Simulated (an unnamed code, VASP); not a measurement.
## One calculation of In2O3, two programs

```xyz
10
Lattice="2.7305 1.5765 4.7898 -2.7305 1.5765 4.7898 0.0000 -3.1529 4.7898" Properties=species:S:1:pos:R:3 pbc="T T T"
In    0.0000    0.0000    9.2297
In    0.0000    0.0000   12.3244
In    0.0000    0.0000    5.1397
In    0.0000    0.0000    2.0450
O    -1.9235   -0.1788    5.9872
O     0.8070    1.7552    5.9872
O     1.1166   -1.5765    5.9872
O     1.9235    0.1788    8.3821
O    -1.1166    1.5765    8.3821
O    -0.8070   -1.7552    8.3821
```

Alike in both runs: functional LDA; k mesh 6 × 6 × 6; occupations gaussian, width 0.02 eV; no spin polarisation.

The unnamed code relaxed the structure, and its values are those at the end. VASP's run is a single point on that final structure, the one shown.

|  | VASP | unnamed code |
| --- | --- | --- |
| version | VASP 6.6.1 | unnamed code |
| potentials or method | VASP PAW LDA potentials, release 64 (In_d, O) | scalar-relativistic, plane waves, PAW |
| plane-wave cutoff (eV) | 600 | 420 |
| valence electrons in the cell | 88 | 88 |

The unnamed code gave:

* gap on the k mesh at the Fermi level (eV): 1.29
* least direct gap on the mesh (eV): 1.32
* pressure (GPa): 0.0

**Question.** What did VASP give for the same quantities?

**Answer.** gap on the k mesh at the Fermi level (eV): 1.32; least direct gap on the mesh (eV): 1.35; pressure (GPa): 0.7.

The unnamed code warns that its potentials were made for another functional, while VASP's fit it. LDA's correlation is that of Perdew and Zunger in VASP and of Perdew and Wang (1992) in the unnamed code.

Time and hardware:

|  | unnamed code | VASP |
| --- | --- | --- |
| wall time | 14 s | not given |
| run on | 4 threads | 1 core |
| processor | Intel Xeon 6975P-C (Granite Rapids) | virtual AMD Turin |
| launch command | `dft run input.yaml --threads 4 --pin off --max-ram 10240MiB --backend cpu --events-out ev --progress --plain --runs-dir out` | `mpirun -np 1 vasp_std > vasp.out` |

Each run was timed once on a host shared with other jobs, which can slow it. The unnamed code's time covers its whole relaxation, of 9 steps. The unnamed code was a development build. These times show the scale of the cost.
